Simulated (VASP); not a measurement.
# Nb (Fd-3m) in VASP: further runs

Nb is run at these levels: LDA; tasks: single point.

Everything below comes from runs of VASP 6.6.1. Logs are shortened: lines on timing, memory, paths and dates and some standing lists are left out, and cuts for length are marked.

## 1. The cell of the first run

The structure is cubic, space group Fd-3m (No. 227). The conventional cell has a = 5.119 Å, b = 5.119 Å, c = 5.119 Å, α = 90.00°, β = 90.00°, γ = 90.00°. Nb (site symmetry -43m) has 4 Nb at 2.22 Å within 2.9 Å.

This isn't the form of Nb at room conditions, which is bcc.

## 2. Single point, LDA

Input file INCAR:

```
PREC = Accurate ; ENCUT = 500
EDIFF = 1E-6 ; ISMEAR = -1
SIGMA = 0.1 ; LREAL = False
LASPH = True ; NELM = 120
ALGO = Normal ; ISIF = 2
LWAVE = False ; LCHARG = False
GGA = CA ; NBANDS = 20
GGA_COMPAT = False
```

Input file KPOINTS:

```
Automatic mesh
0
Gamma
  13 13 13
```

Input file POSCAR:

```
Nb
1.0
    0.0000000000      2.5593597095      2.5593597095
    2.5593597095      0.0000000000      2.5593597095
    2.5593597095      2.5593597095      0.0000000000
Nb
2
Direct
   -0.1250000000     -0.1250000000     -0.1250000000
    0.1250000000      0.1250000000      0.1250000000
```

Potentials or basis: VASP PAW LDA potentials, release 64 (Nb_sv).

Command:

```sh
$ cat potpaw_LDA.64/Nb_sv/POTCAR > POTCAR
$ mpirun -np 1 vasp_std > vasp.out
```

OUTCAR:

```text
PREC = Accurate
   ENCUT = 500
   EDIFF = 1E-6
   ISMEAR = -1
   LREAL = False
   LASPH = True
   NELM = 120
   ISIF = 2
   GGA = CA

 ion  position               nearest neighbor table
   1  0.875  0.875  0.875-   2 2.22   2 2.22   2 2.22   2 2.22
   2  0.125  0.125  0.125-   1 2.22   1 2.22   1 2.22   1 2.22

  LATTYP: Found a face centered cubic cell.
 ALAT       =     5.1187194190

  Lattice vectors:

 A1 = (   0.0000000000,   2.5593597095,   2.5593597095)
 A2 = (   2.5593597095,   0.0000000000,   2.5593597095)
 A3 = (   2.5593597095,   2.5593597095,   0.0000000000)

Analysis of symmetry for initial positions (statically):
=====================================================================
 Subroutine PRICEL returns:
 Original cell was already a primitive cell.

 Routine SETGRP: Setting up the symmetry group for a
 face centered cubic supercell.

 Subroutine GETGRP returns: Found 48 space group operations
 (whereof 12 operations were pure point group operations)
 out of a pool of 48 trial point group operations.

The static configuration has the point symmetry D_3d.
 The point group associated with its full space group is O_h .

Analysis of symmetry for dynamics (positions and initial velocities):
=====================================================================
 Subroutine PRICEL returns:
 Original cell was already a primitive cell.

 Routine SETGRP: Setting up the symmetry group for a
 face centered cubic supercell.

 Subroutine GETGRP returns: Found 48 space group operations
 (whereof 12 operations were pure point group operations)
 out of a pool of 48 trial point group operations.

The dynamic configuration has the point symmetry D_3d.
 The point group associated with its full space group is O_h .

 Subroutine INISYM returns: Found 48 space group operations
 (whereof 12 operations are pure point group operations),
 and found     1 'primitive' translations

----------------------------------------------------------------------------------------

                                     Primitive cell

  volume of cell :      33.5293

  direct lattice vectors                    reciprocal lattice vectors
     0.000000000  2.559359709  2.559359709    -0.195361363  0.195361363  0.195361363
     2.559359709  0.000000000  2.559359709     0.195361363 -0.195361363  0.195361363
     2.559359709  2.559359709  0.000000000     0.195361363  0.195361363 -0.195361363

  length of vectors
     3.619481212  3.619481212  3.619481212     0.338375806  0.338375806  0.338375806

  position of ions in fractional coordinates (direct lattice)
     0.875000000  0.875000000  0.875000000
     0.125000000  0.125000000  0.125000000

  ion indices of the primitive-cell ions
   primitive index   ion index
                 1           1
                 2           2

----------------------------------------------------------------------------------------

 KPOINTS: Automatic mesh

Automatic generation of k-mesh.
 Grid dimensions read from file:
 generate k-points for:   13   13   13

 Generating k-lattice:

  Cartesian coordinates                     Fractional coordinates (reciprocal lattice)
    -0.015027797  0.015027797  0.015027797     0.076923077  0.000000000  0.000000000
     0.015027797 -0.015027797  0.015027797     0.000000000  0.076923077  0.000000000
     0.015027797  0.015027797 -0.015027797     0.000000000  0.000000000  0.076923077

  Length of vectors
     0.026028908  0.026028908  0.026028908

  Shift w.r.t. Gamma in fractional coordinates (k-lattice)
     0.000000000  0.000000000  0.000000000

 Subroutine IBZKPT returns following result:
 ===========================================

 Found     84 irreducible k-points:

 Following reciprocal coordinates:
            Coordinates               Weight
  0.000000  0.000000  0.000000      1.000000
  0.076923  0.000000  0.000000      8.000000
  0.153846  0.000000  0.000000      8.000000
  0.230769  0.000000  0.000000      8.000000
  0.307692  0.000000  0.000000      8.000000
  0.384615  0.000000  0.000000      8.000000
[... 16 lines left out ...]
  0.384615  0.153846  0.000000     24.000000
  0.461538  0.153846  0.000000     24.000000
 [... further k-points ...]
   k-points           NKPTS =     84   k-points in BZ     NKDIM =     84   number of bands    NBANDS=     20
   number of dos      NEDOS =    301   number of ions     NIONS =      2
   total plane-waves  NPLWV =  21952
   dimension x,y,z NGX =    28 NGY =   28 NGZ =   28
   dimension x,y,z NGXF=    56 NGYF=   56 NGZF=   56
   ions per type =               2
   NGX,Y,Z   is equivalent  to a cutoff of  12.86, 12.86, 12.86 a.u.
   NGXF,Y,Z  is equivalent  to a cutoff of  25.72, 25.72, 25.72 a.u.
 SYSTEM =  unknown system
   PREC   = accura    normal or accurate (medium, high low for compatibility)
   ISTART =      0    job   : 0-new  1-cont  2-samecut
   ICHARG =      2    charge: 1-file 2-atom 10-const
   ISPIN  =      1    spin polarized calculation?
   LNONCOLLINEAR =      F non collinear calculations
   LSORBIT =      F    spin-orbit coupling
   LASPH  =      T    aspherical Exc in radial PAW
   ENCUT  =  500.0 eV  36.75 Ry    6.06 a.u.   6.60  6.60  6.60*2*pi/ulx,y,z
   NELM   =    120;   NELMIN=  2; NELMDL= -5     # of ELM steps
   EDIFF  = 0.1E-05   stopping-criterion for ELM
   LREAL  =      F    real-space projection
   EDIFFG = 0.1E-04   stopping-criterion for IOM
   NSW    =      0    number of steps for IOM
   IBRION =     -1    ionic relax: 0-MD 1-quasi-New 2-CG
   NFREE  =      0    steps in history (QN), initial steepest desc. (CG)
   ISIF   =      2    stress and relaxation
   ISYM   =      2    0-nonsym 1-usesym 2-fastsym
   POTIM  = 0.5000    time-step for ionic-motion
   TEBEG  =    0.0;   TEEND  =   0.0 temperature during run
   PSTRESS=    0.0 pullay stress
   NELECT =      26.0000    total number of electrons
   NUPDOWN=      -1.0000    fix difference up-down
   EMIN   =  10.00;   EMAX   =-10.00  energy-range for DOS
   EFERMI =   0.00;   METHOD = LEGACY
   ISMEAR =    -1;   SIGMA  =   0.10  broadening in eV -4-tet -1-fermi 0-gaus
   EFERMI_NEDOS =   21; number of points for ismear=-14 and -15
   IALGO  =     38    algorithm
   IMIX   =      4    mixing-type and parameters
     AMIX     =   0.40;   BMIX     =  1.00
     AMIX_MAG =   1.60;   BMIX_MAG =  1.00
  volume/ion in A,a.u.               =      16.76       113.13
  Fermi-wavevector in a.u.,A,eV,Ry     =   1.504035  2.842214 30.778030  2.262121
  Thomas-Fermi vector in A             =   2.615067
   LORBIT       =      0    0 simple, 1 ext, 2 COOP (PROOUT), +10 PAW based schemes
   GGA     = CA    functional components
   LHFCALC =     F    Hartree Fock is set to
   AEXX    =    0.0000 exact exchange contribution
   IVDW    =     0    specifies the selected vdW correction
   LEPSILON=     F    determine dielectric tensor
   LRPA    =     F    only Hartree local field effects (RPA)
 non-spin polarized calculation
  energy-cutoff  :      500.00
  volume of cell :       33.53
 maximum number of plane-waves:       881
   NGX = 13   NGY = 13   NGZ = 13

 number of electron      26.0000003 magnetization

 Free energy of the ion-electron system (eV)
  ---------------------------------------------------
  ext. energy  EPLUGINS =         0.00000000
  ---------------------------------------------------
  free energy    TOTEN  =       -15.37915193 eV

  energy without entropy =      -15.30428586  energy(sigma->0) =      -15.34171890

 E-fermi :  12.1698     XC(G=0): -12.6648

 val. band max:       12.1524862304   @ k =  -0.4615   0.3077   0.1538
 cond. band min:      12.1700510883   @ k =   0.4615   0.1538   0.0000
 fundamental gap:      0.0175648579
 Fermi energy:        12.1697702852

 k-point     1 :       0.0000    0.0000    0.0000
  band No.  band energies     occupation
      1     -43.1590      2.00000
      2     -40.5391      2.00000
      3     -19.9018      2.00000
      4     -19.9018      2.00000
      5     -19.9018      2.00000
      6     -17.0298      2.00000
[... 12 lines left out ...]
     19      20.1679      0.00000
     20      23.7744      0.00000

 k-point     2 :       0.0769    0.0000    0.0000
  band No.  band energies     occupation
      1     -43.1338      2.00000
      2     -40.5719      2.00000
      3     -19.9275      2.00000
      4     -19.9275      2.00000
      5     -19.9027      2.00000
      6     -17.0149      2.00000
[... 12 lines left out ...]
     19      20.1259      0.00000
     20      23.3696      0.00000

 k-point     3 :       0.1538    0.0000    0.0000
  band No.  band energies     occupation
      1     -43.0605      2.00000
      2     -40.6660      2.00000
      3     -19.9961      2.00000
      4     -19.9961      2.00000
      5     -19.9073      2.00000
      6     -16.9703      2.00000
[... 12 lines left out ...]
     19      20.0023      0.00000
     20      23.1340      0.00000

 k-point     4 :       0.2308    0.0000    0.0000
  band No.  band energies     occupation
      1     -42.9466      2.00000
      2     -40.8091      2.00000
      3     -20.0865      2.00000
      4     -20.0865      2.00000
      5     -19.9190      2.00000
      6     -16.8994      2.00000
[... 12 lines left out ...]
     19      19.7966      0.00000
     20      23.2285      0.00000

 k-point     5 :       0.3077    0.0000    0.0000
  band No.  band energies     occupation
      1     -42.8069      2.00000
      2     -40.9796      2.00000
      3     -20.1760      2.00000
      4     -20.1760      2.00000
      5     -19.9375      2.00000
      6     -16.8142      2.00000
[... 12 lines left out ...]
     19      19.4965      0.00000
     20      23.4120      0.00000

 k-point     6 :       0.3846    0.0000    0.0000
  band No.  band energies     occupation
      1     -42.6683      2.00000
      2     -41.1435      2.00000
      3     -20.2459      2.00000
      4     -20.2459      2.00000
      5     -19.9570      2.00000
      6     -16.7363      2.00000
[... 12 lines left out ...]
     19      19.1032      0.00000
     20      21.0759      0.00000

 k-point     7 :       0.4615    0.0000    0.0000
  band No.  band energies     occupation
      1     -42.5754      2.00000
      2     -41.2507      2.00000
      3     -20.2838      2.00000
      4     -20.2838      2.00000
      5     -19.9697      2.00000
      6     -16.6895      2.00000
[... 12 lines left out ...]
     19      18.7277      0.00000
     20      19.4412      0.00000
[... 277 lines left out ...]
 k-point    20 :       0.1538    0.1538    0.0000
  band No.  band energies     occupation
      1     -43.0254      2.00000
      2     -40.7105      2.00000
      3     -20.1096      2.00000
      4     -20.1096      2.00000
      5     -19.7071      2.00000
      6     -17.1951      2.00000
[... 12 lines left out ...]
     19      20.5750      0.00000
     20      22.6629      0.00000

 k-point    21 :       0.2308    0.1538    0.0000
  band No.  band energies     occupation
      1     -42.9378      2.00000
      2     -40.8200      2.00000
      3     -20.2086      2.00000
      4     -20.2025      2.00000
      5     -19.6240      2.00000
      6     -17.2505      2.00000
[... 12 lines left out ...]
     19      20.5504      0.00000
     20      22.7322      0.00000

 k-point    22 :       0.3077    0.1538    0.0000
  band No.  band energies     occupation
      1     -42.8135      2.00000
      2     -40.9716      2.00000
      3     -20.3250      2.00000
      4     -20.2896      2.00000
      5     -19.5592      2.00000
      6     -17.2635      2.00000
[... 12 lines left out ...]
     19      20.3190      0.00000
     20      23.2716      0.00000

 k-point    23 :       0.3846    0.1538    0.0000
  band No.  band energies     occupation
      1     -42.6697      2.00000
      2     -41.1419      2.00000
      3     -20.4422      2.00000
      4     -20.3533      2.00000
      5     -19.5138      2.00000
      6     -17.2455      2.00000
[... 12 lines left out ...]
     19      19.8631      0.00000
     20      22.3065      0.00000

 k-point    24 :       0.4615    0.1538    0.0000
  band No.  band energies     occupation
      1     -42.5379      2.00000
      2     -41.2932      2.00000
      3     -20.5376      2.00000
      4     -20.3825      2.00000
      5     -19.4921      2.00000
      6     -17.2099      2.00000
[... 12 lines left out ...]
     19      19.1808      0.00000
     20      20.3018      0.00000

 [... further k-points ...]

------------------------ aborting loop because EDIFF is reached ----------------------------------------

  FORCE on cell =-STRESS in cart. coord.  units (eV):
  Direction    XX          YY          ZZ          XY          YZ          ZX
  --------------------------------------------------------------------------------------
  -------------------------------------------------------------------------------------
  Total       12.4355445     12.4355445     12.4355445      0.0000000     -0.0000000     -0.0000000
  in kB      594.2256650    594.2256650    594.2256650      0.0000000     -0.0000000     -0.0000000
  external PRESSURE =     594.2256650 kB  Pullay stress =       0.0000000 kB

 VOLUME and BASIS-vectors are now :
 -----------------------------------------------------------------------------
  energy-cutoff  :      500.00
  volume of cell :       33.53
      direct lattice vectors                 reciprocal lattice vectors
     0.000000000  2.559359709  2.559359709    -0.195361363  0.195361363  0.195361363
     2.559359709  0.000000000  2.559359709     0.195361363 -0.195361363  0.195361363
     2.559359709  2.559359709  0.000000000     0.195361363  0.195361363 -0.195361363

 POSITION                                       TOTAL-FORCE (eV/Angst)
 -----------------------------------------------------------------------------------
      4.47888      4.47888      4.47888         0.000000     -0.000000     -0.000000
      0.63984      0.63984      0.63984        -0.000000      0.000000      0.000000
 -----------------------------------------------------------------------------------
    total drift:                                0.000000     -0.000000     -0.000000

  FREE ENERGIE OF THE ION-ELECTRON SYSTEM (eV)
  ---------------------------------------------------
  free  energy   TOTEN  =       -15.3791519262 eV

  energy  without entropy=      -15.3042858647  energy(sigma->0) =      -15.34171890
```

Wall time 58 s (1 thread of Intel Xeon 8481C, shared host); peak memory 0.17 GiB.

Results:

| Quantity | Value |
| --- | --- |
| Free energy | -15.3792 eV |
| Pressure | 59.4 GPa |
| Band gap on the k mesh | zero (bands 13 and 14 overlap by 2.64 eV) |

Caveat: the cell stands under pressure.

## 3. Single point, LDA

Input file INCAR:

```
SYSTEM = Nb
ALGO = Normal
EDIFF = 1E-6
ENCUT = 500
GGA_COMPAT = .False.
ISIF = 2
ISMEAR = -1
LASPH = .True.
LCHARG = .False.
LREAL = .False.
LWAVE = .False.
NBANDS = 20
NELM = 120
PREC = Accurate
SIGMA = 0.1
```

Input file KPOINTS:

```
k-points
0
Gamma
  13 13 13
  0 0 0
```

Input file POSCAR:

```
Nb
1.0
    0.0000000000      2.5598868935      2.5598868935
    2.5598868935      0.0000000000      2.5598868935
    2.5598868935      2.5598868935      0.0000000000
Nb
2
Direct
   -0.1250000000     -0.1250000000     -0.1250000000
    0.1250000000      0.1250000000      0.1250000000
```

Potentials or basis: VASP PAW LDA potentials, release 64 (Nb_sv).

Command:

```sh
$ cat potpaw_LDA.64/Nb_sv/POTCAR > POTCAR
$ mpirun -np 1 vasp_std > vasp.out
```

OUTCAR:

```text
SYSTEM = Nb
   EDIFF = 1E-6
   ENCUT = 500
   ISIF = 2
   ISMEAR = -1
   LASPH = .True.
   LREAL = .False.
   NELM = 120
   PREC = Accurate

 ion  position               nearest neighbor table
   1  0.875  0.875  0.875-   2 2.22   2 2.22   2 2.22   2 2.22
   2  0.125  0.125  0.125-   1 2.22   1 2.22   1 2.22   1 2.22

  LATTYP: Found a face centered cubic cell.
 ALAT       =     5.1197737870

  Lattice vectors:

 A1 = (   0.0000000000,   2.5598868935,   2.5598868935)
 A2 = (   2.5598868935,   0.0000000000,   2.5598868935)
 A3 = (   2.5598868935,   2.5598868935,   0.0000000000)

Analysis of symmetry for initial positions (statically):
=====================================================================
 Subroutine PRICEL returns:
 Original cell was already a primitive cell.

 Routine SETGRP: Setting up the symmetry group for a
 face centered cubic supercell.

 Subroutine GETGRP returns: Found 48 space group operations
 (whereof 12 operations were pure point group operations)
 out of a pool of 48 trial point group operations.

The static configuration has the point symmetry D_3d.
 The point group associated with its full space group is O_h .

Analysis of symmetry for dynamics (positions and initial velocities):
[... 160 lines left out ...]

 val. band max:       12.1409659683   @ k =  -0.4615   0.3077   0.1538
 cond. band min:      12.1604925802   @ k =   0.4615   0.1538   0.0000
 fundamental gap:      0.0195266119
 Fermi energy:        12.1595863997

 k-point     1 :       0.0000    0.0000    0.0000
  band No.  band energies     occupation
      1     -43.1658      2.00000
      2     -40.5504      2.00000
      3     -19.9085      2.00000
      4     -19.9085      2.00000
      5     -19.9085      2.00000
      6     -17.0399      2.00000
[... 541 lines left out ...]
     19      19.1673      0.00000
     20      20.2878      0.00000

 [... further k-points ...]

------------------------ aborting loop because EDIFF is reached ----------------------------------------

  FORCE on cell =-STRESS in cart. coord.  units (eV):
  Direction    XX          YY          ZZ          XY          YZ          ZX
  --------------------------------------------------------------------------------------
  -------------------------------------------------------------------------------------
  Total       12.4036406     12.4036406     12.4036406      0.0000000      0.0000000     -0.0000000
  in kB      592.3350466    592.3350466    592.3350466      0.0000000      0.0000000     -0.0000000
  external PRESSURE =     592.3350466 kB  Pullay stress =       0.0000000 kB

 VOLUME and BASIS-vectors are now :
 -----------------------------------------------------------------------------
  energy-cutoff  :      500.00
  volume of cell :       33.55
      direct lattice vectors                 reciprocal lattice vectors
     0.000000000  2.559886893  2.559886893    -0.195321130  0.195321130  0.195321130
     2.559886893  0.000000000  2.559886893     0.195321130 -0.195321130  0.195321130
     2.559886893  2.559886893  0.000000000     0.195321130  0.195321130 -0.195321130

 POSITION                                       TOTAL-FORCE (eV/Angst)
 -----------------------------------------------------------------------------------
      4.47980      4.47980      4.47980        -0.000000     -0.000000     -0.000000
      0.63997      0.63997      0.63997         0.000000      0.000000      0.000000
 -----------------------------------------------------------------------------------
    total drift:                                0.000000     -0.000000     -0.000000

  FREE ENERGIE OF THE ION-ELECTRON SYSTEM (eV)
  ---------------------------------------------------
  free  energy   TOTEN  =       -15.3868965761 eV

  energy  without entropy=      -15.3120019261  energy(sigma->0) =      -15.34944925
```

It took 51 s on 1 thread of Intel Xeon 8481C, shared host; peak memory 0.17 GiB.

Results:

```
Free energy            : -15.3869 eV
Pressure               : 59.2 GPa
Band gap on the k mesh : zero (bands 13 and 14 overlap by 2.65 eV)
```

Caveat: the cell stands under pressure.
